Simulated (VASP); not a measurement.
# SiSeF2: single point with PBE

Crystal: SiSeF2.

```
CELL_PARAMETERS angstrom
4.82033 0.00000 0.00000
0.00000 4.82033 0.00000
0.00000 0.00000 2.64275
ATOMIC_POSITIONS crystal
Si 0.50000 0.50000 0.50000
Se 0.00000 0.00000 0.00000
F 0.00000 0.50000 0.00000
F 0.50000 0.00000 0.00000
```

The cell was generated, and may not be a known phase.

| Item | Value |
| --- | --- |
| Program | VASP 6.6.1 |
| Task | single point |
| Functional | PBE |
| Potentials or basis | VASP PAW PBE potentials, release 64 (Si, Se, F) |
| Cutoff | 520 eV |
| k mesh | 10 × 10 × 18 |
| Occupations | gaussian, width 0.1 eV |
| Spin | no spin polarisation |

```yaml
Pressure: -0.2 GPa
Band_gap_on_the_k_mesh: zero (bands 12 and 13 overlap by 2.45 eV)
```

Stress tensor (GPa, compression positive):
```
-0.24  0.00  0.00
 0.00 -0.24  0.00
 0.00  0.00 -0.15
```

Levels at points of the mesh, in eV from the Fermi level:
```tsv
k point	band 10	band 11	band 12	band 13	band 14	band 15
(0.00, 0.00, 0.00)	-3.17	0.25	0.25	1.97	1.97	4.49
(0.50, 0.00, 0.00)	-3.22	-2.27	-0.34	0.13	1.35	4.41
(0.50, 0.50, 0.00)	-3.27	-3.22	-3.22	0.62	0.62	4.33
(0.00, 0.00, 0.50)	-4.53	-3.20	-2.71	1.75	1.75	1.98
(0.50, 0.00, 0.50)	-4.04	-3.40	-1.90	0.07	1.85	2.08
(0.50, 0.50, 0.50)	-4.22	-3.56	-1.15	-0.32	-0.32	2.89
```

Run time: 76 s on 1 thread of Intel(R) Xeon(R) 6975P-C (Granite Rapids) (shared host), peak memory 0.35 GiB.
